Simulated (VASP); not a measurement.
# Ta (Im-3m) in VASP: a series of runs

Ta is run at these levels: LDA, PBE; tasks: single point.

All numbers are computed with VASP 6.6.1; they aren't measurements. Logs are shortened: lines on timing, memory, paths and dates and some standing lists are left out, and cuts for length are marked.

## (1) The cell of the first run

It takes space group Im-3m (No. 229, cubic). Conventional cell: a = 3.283 Å, b = 3.283 Å, c = 3.283 Å, α = 90.00°, β = 90.00°, γ = 90.00°. Within 3.7 Å of Ta (site symmetry m-3m) lie 14 Ta at 2.84 to 3.28 Å.

## (2) Single point, LDA

INCAR reads:

```
SYSTEM = Ta
  PREC = Accurate
  ENCUT = 500
  EDIFF = 1E-6
  ISMEAR = -1
  SIGMA = 0.05
  LREAL = .False.
  LASPH = .True.
  NELM = 120
  ALGO = Normal
  ISIF = 2
  LWAVE = .False.
  LCHARG = .False.
  GGA = CA
  NBANDS = 12
  GGA_COMPAT = .False.
```

KPOINTS reads:

```
regular mesh
0
Gamma
  13 13 13
  0 0 0
```

POSCAR reads:

```
Ta
1.0
   -1.6412540000      1.6412540000      1.6412540000
    1.6412540000     -1.6412540000      1.6412540000
    1.6412540000      1.6412540000     -1.6412540000
Ta
1
Direct
    0.0000000000      0.0000000000      0.0000000000
```

Potentials or basis: VASP PAW LDA potentials, release 64 (Ta_pv).

On the command line:

```
cat potpaw_LDA.64/Ta_pv/POTCAR > POTCAR
mpirun -np 1 vasp_std > vasp.out
```

OUTCAR:

```text
SYSTEM = Ta
   PREC = Accurate
   ENCUT = 500
   EDIFF = 1E-6
   ISMEAR = -1
   LREAL = .False.
   LASPH = .True.
   NELM = 120
   ISIF = 2
   GGA = CA

 ion  position               nearest neighbor table
   1  0.000  0.000  0.000-

  LATTYP: Found a body centered cubic cell.
 ALAT       =     3.2825080000

  Lattice vectors:

 A1 = (  -1.6412540000,   1.6412540000,   1.6412540000)
 A2 = (   1.6412540000,  -1.6412540000,   1.6412540000)
 A3 = (   1.6412540000,   1.6412540000,  -1.6412540000)

Analysis of symmetry for initial positions (statically):
=====================================================================
 Subroutine PRICEL returns:
 Original cell was already a primitive cell.

 Routine SETGRP: Setting up the symmetry group for a
 body centered cubic supercell.

 Subroutine GETGRP returns: Found 48 space group operations
 (whereof 48 operations were pure point group operations)
 out of a pool of 48 trial point group operations.

The static configuration has the point symmetry O_h .

Analysis of symmetry for dynamics (positions and initial velocities):
=====================================================================
 Subroutine PRICEL returns:
 Original cell was already a primitive cell.

 Routine SETGRP: Setting up the symmetry group for a
 body centered cubic supercell.

 Subroutine GETGRP returns: Found 48 space group operations
 (whereof 48 operations were pure point group operations)
 out of a pool of 48 trial point group operations.

The dynamic configuration has the point symmetry O_h .

 Subroutine INISYM returns: Found 48 space group operations
 (whereof 48 operations are pure point group operations),
 and found     1 'primitive' translations

----------------------------------------------------------------------------------------

                                     Primitive cell

  volume of cell :      17.6843

  direct lattice vectors                    reciprocal lattice vectors
    -1.641254000  1.641254000  1.641254000     0.000000000  0.304645107  0.304645107
     1.641254000 -1.641254000  1.641254000     0.304645107  0.000000000  0.304645107
     1.641254000  1.641254000 -1.641254000     0.304645107  0.304645107  0.000000000

  length of vectors
     2.842735316  2.842735316  2.842735316     0.430833242  0.430833242  0.430833242

  position of ions in fractional coordinates (direct lattice)
     0.000000000  0.000000000  0.000000000

  ion indices of the primitive-cell ions
   primitive index   ion index
                 1           1

----------------------------------------------------------------------------------------

 KPOINTS: regular mesh

Automatic generation of k-mesh.
 Grid dimensions read from file:
 generate k-points for:   13   13   13

 Generating k-lattice:

  Cartesian coordinates                     Fractional coordinates (reciprocal lattice)
     0.000000000  0.023434239  0.023434239     0.076923077  0.000000000  0.000000000
     0.023434239  0.000000000  0.023434239     0.000000000  0.076923077  0.000000000
     0.023434239  0.023434239  0.000000000     0.000000000  0.000000000  0.076923077

  Length of vectors
     0.033141019  0.033141019  0.033141019

  Shift w.r.t. Gamma in fractional coordinates (k-lattice)
     0.000000000  0.000000000  0.000000000

 Subroutine IBZKPT returns following result:
 ===========================================

 Found     84 irreducible k-points:

 Following reciprocal coordinates:
            Coordinates               Weight
  0.000000  0.000000  0.000000      1.000000
  0.076923  0.000000  0.000000     12.000000
  0.153846  0.000000  0.000000     12.000000
  0.230769  0.000000  0.000000     12.000000
  0.307692  0.000000  0.000000     12.000000
  0.384615  0.000000  0.000000     12.000000
[... 16 lines left out ...]
  0.153846  0.076923  0.076923     24.000000
  0.230769  0.076923  0.076923     24.000000
 [... further k-points ...]
   k-points           NKPTS =     84   k-points in BZ     NKDIM =     84   number of bands    NBANDS=     12
   number of dos      NEDOS =    301   number of ions     NIONS =      1
   total plane-waves  NPLWV =  13824
   dimension x,y,z NGX =    24 NGY =   24 NGZ =   24
   dimension x,y,z NGXF=    48 NGYF=   48 NGZF=   48
   ions per type =               1
   NGX,Y,Z   is equivalent  to a cutoff of  14.04, 14.04, 14.04 a.u.
   NGXF,Y,Z  is equivalent  to a cutoff of  28.07, 28.07, 28.07 a.u.
 SYSTEM =  Ta
   PREC   = accura    normal or accurate (medium, high low for compatibility)
   ISTART =      0    job   : 0-new  1-cont  2-samecut
   ICHARG =      2    charge: 1-file 2-atom 10-const
   ISPIN  =      1    spin polarized calculation?
   LNONCOLLINEAR =      F non collinear calculations
   LSORBIT =      F    spin-orbit coupling
   LASPH  =      T    aspherical Exc in radial PAW
   ENCUT  =  500.0 eV  36.75 Ry    6.06 a.u.   5.18  5.18  5.18*2*pi/ulx,y,z
   NELM   =    120;   NELMIN=  2; NELMDL= -5     # of ELM steps
   EDIFF  = 0.1E-05   stopping-criterion for ELM
   LREAL  =      F    real-space projection
   EDIFFG = 0.1E-04   stopping-criterion for IOM
   NSW    =      0    number of steps for IOM
   IBRION =     -1    ionic relax: 0-MD 1-quasi-New 2-CG
   NFREE  =      0    steps in history (QN), initial steepest desc. (CG)
   ISIF   =      2    stress and relaxation
   ISYM   =      2    0-nonsym 1-usesym 2-fastsym
   POTIM  = 0.5000    time-step for ionic-motion
   TEBEG  =    0.0;   TEEND  =   0.0 temperature during run
   PSTRESS=    0.0 pullay stress
   NELECT =      11.0000    total number of electrons
   NUPDOWN=      -1.0000    fix difference up-down
   EMIN   =  10.00;   EMAX   =-10.00  energy-range for DOS
   EFERMI =   0.00;   METHOD = LEGACY
   ISMEAR =    -1;   SIGMA  =   0.05  broadening in eV -4-tet -1-fermi 0-gaus
   EFERMI_NEDOS =   21; number of points for ismear=-14 and -15
   IALGO  =     38    algorithm
   IMIX   =      4    mixing-type and parameters
     AMIX     =   0.40;   BMIX     =  1.00
     AMIX_MAG =   1.60;   BMIX_MAG =  1.00
  volume/ion in A,a.u.               =      17.68       119.34
  Fermi-wavevector in a.u.,A,eV,Ry     =   1.397472  2.640840 26.571217  1.952929
  Thomas-Fermi vector in A             =   2.520725
   LORBIT       =      0    0 simple, 1 ext, 2 COOP (PROOUT), +10 PAW based schemes
   GGA     = CA    functional components
   LHFCALC =     F    Hartree Fock is set to
   AEXX    =    0.0000 exact exchange contribution
   IVDW    =     0    specifies the selected vdW correction
   LEPSILON=     F    determine dielectric tensor
   LRPA    =     F    only Hartree local field effects (RPA)
 non-spin polarized calculation
  energy-cutoff  :      500.00
  volume of cell :       17.68
 maximum number of plane-waves:       466
 NGX is ok and might be reduce to    24

 number of electron      11.0000002 magnetization

 Free energy of the ion-electron system (eV)
  ---------------------------------------------------
  ext. energy  EPLUGINS =         0.00000000
  ---------------------------------------------------
  free energy    TOTEN  =       -12.82384782 eV

  energy without entropy =      -12.80953720  energy(sigma->0) =      -12.81669251

 E-fermi :   5.5239     XC(G=0): -12.8900

 val. band max:        5.5235365708   @ k =  -0.2308   0.2308   0.0769
 cond. band min:       5.5270020218   @ k =  -0.3077   0.3077   0.1538
 fundamental gap:      0.0034654510
 Fermi energy:         5.5239061233

 k-point     1 :       0.0000    0.0000    0.0000
  band No.  band energies     occupation
      1     -27.2786      2.00000
      2     -27.2786      2.00000
      3     -27.2786      2.00000
      4      -2.3585      2.00000
      5       6.2205      0.00000
      6       6.2205      0.00000
      7       6.2205      0.00000
      8       9.5436      0.00000
      9       9.5436      0.00000
     10      19.2983      0.00000
     11      20.7142      0.00000
     12      20.7142      0.00000

 k-point     2 :       0.0769    0.0000    0.0000
  band No.  band energies     occupation
      1     -27.3581      2.00000
      2     -27.3029      2.00000
      3     -27.2791      2.00000
      4      -2.0876      2.00000
      5       6.0477      0.00006
      6       6.1689      0.00000
      7       6.4865      0.00000
      8       9.2743      0.00000
      9       9.5451      0.00000
     10      19.2981      0.00000
     11      20.9535      0.00000
     12      21.1846      0.00000

 k-point     3 :       0.1538    0.0000    0.0000
  band No.  band energies     occupation
      1     -27.5735      2.00000
      2     -27.3697      2.00000
      3     -27.2804      2.00000
      4      -1.3332      2.00000
      5       5.6051      0.32954
      6       5.9232      0.00068
      7       7.2686      0.00000
      8       8.8860      0.00000
      9       9.5762      0.00000
     10      19.2978      0.00000
     11      21.4198      0.00000
     12      22.5127      0.00000
[... 286 lines left out ...]
 k-point    23 :       0.1538    0.0769    0.0769
  band No.  band energies     occupation
      1     -27.9616      2.00000
      2     -27.4334      2.00000
      3     -27.3417      2.00000
      4       0.1598      2.00000
      5       4.8384      2.00000
      6       4.9653      1.99997
      7       9.1558      0.00000
      8       9.5221      0.00000
      9       9.6425      0.00000
     10      19.2958      0.00000
     11      21.8730      0.00000
     12      22.8628      0.00000

 k-point    24 :       0.2308    0.0769    0.0769
  band No.  band energies     occupation
      1     -28.1915      2.00000
      2     -27.5578      2.00000
      3     -27.3495      2.00000
      4       1.1493      2.00000
      5       4.3733      2.00000
      6       4.8719      2.00000
      7       9.3528      0.00000
      8       9.9797      0.00000
      9      11.2074      0.00000
     10      19.2878      0.00000
     11      20.4985      0.00000
     12      20.7693      0.00000

 [... further k-points ...]

------------------------ aborting loop because EDIFF is reached ----------------------------------------

  FORCE on cell =-STRESS in cart. coord.  units (eV):
  Direction    XX          YY          ZZ          XY          YZ          ZX
  --------------------------------------------------------------------------------------
  -------------------------------------------------------------------------------------
  Total       -0.4807404     -0.4807404     -0.4807404      0.0000000      0.0000000      0.0000000
  in kB      -43.5545797    -43.5545797    -43.5545797      0.0000000      0.0000000      0.0000000
  external PRESSURE =     -43.5545797 kB  Pullay stress =       0.0000000 kB

 VOLUME and BASIS-vectors are now :
 -----------------------------------------------------------------------------
  energy-cutoff  :      500.00
  volume of cell :       17.68
      direct lattice vectors                 reciprocal lattice vectors
    -1.641254000  1.641254000  1.641254000     0.000000000  0.304645107  0.304645107
     1.641254000 -1.641254000  1.641254000     0.304645107  0.000000000  0.304645107
     1.641254000  1.641254000 -1.641254000     0.304645107  0.304645107  0.000000000

 POSITION                                       TOTAL-FORCE (eV/Angst)
 -----------------------------------------------------------------------------------
      0.00000      0.00000      0.00000         0.000000     -0.000000     -0.000000
 -----------------------------------------------------------------------------------
    total drift:                                0.000000      0.000000      0.000000

  FREE ENERGIE OF THE ION-ELECTRON SYSTEM (eV)
  ---------------------------------------------------
  free  energy   TOTEN  =       -12.8238478243 eV

  energy  without entropy=      -12.8095371964  energy(sigma->0) =      -12.81669251
```

It took 7.5 s on 1 thread of Intel Xeon 8481C, shared host; peak memory 0.14 GiB.

Results:

```yaml
Free_energy: -12.8238 eV
Pressure: -4.4 GPa
Band_gap_on_the_k_mesh: zero (an odd number of electrons rules out a gap without spin polarisation)
```

Caveat: the cell stands under tension; spin-orbit coupling is left out, which moves the levels of the heavy elements.

(Part 1 of 2 ends here.)

The gap in the log of VASP goes by the Fermi energy; the results here count the filled bands.